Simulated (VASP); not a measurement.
Wanted: the native input for a VASP 6.6.1 run.

* Task: single point
* Functional: PBE
* Potentials or basis: VASP PAW PBE potentials, release 64 (Ga_d, P)
* Cutoff: 500 eV
* k mesh: 9 × 9 × 2
* Occupations: gaussian, width 0.2 eV
* Spin: no spin polarisation
* Dipole correction: no
* Further INCAR settings: ALGO = Normal; EDIFF = 1e-06; NBANDS = 18

The structure of GaP2 lies in POSCAR:

```
GaP2
1.0
    2.9199618043      0.0000000000      0.0000000000
   -1.4599809022      2.5287611006      0.0000000000
    0.0000000000      0.0000000000     14.5687458520
Ga P
1 2
Direct
    0.0000000000      0.0000000000      0.0000000000
    0.3333333333      0.6666666667      0.1375347895
    0.3333333333      0.6666666667      0.8624652105
```

The cell was generated, and may not be a known phase.

These files were run (other wordings do the same):

INCAR

```
PREC = Accurate
ENCUT = 500
EDIFF = 1E-6
ISMEAR = 0
SIGMA = 0.2
LREAL = False
LASPH = True
NELM = 120
ALGO = Normal
ISIF = 2
LWAVE = False
LCHARG = False
GGA = PE
NBANDS = 18
GGA_COMPAT = False
```

KPOINTS

```
regular mesh
0
Gamma
  9 9 2
```

Potentials or basis: VASP PAW PBE potentials, release 64 (Ga_d, P).

Run with:

```sh
$ cat potpaw_PBE.64/Ga_d/POTCAR potpaw_PBE.64/P/POTCAR > POTCAR
$ mpirun -np 1 vasp_std > vasp.out
```

Results of the run:

The largest force is 0.078 eV/Å and the band gap on the k mesh is zero (an odd number of electrons rules out a gap without spin polarisation).

Caveat: there is no dipole correction, which matters where the two faces differ; an odd number of electrons without spin polarisation forces a metal; a magnetic or distorted state may lie lower.

Wall time 94 s on 1 thread of Intel(R) Xeon(R) Processor (Emerald Rapids) (shared host), peak memory 0.25 GiB.
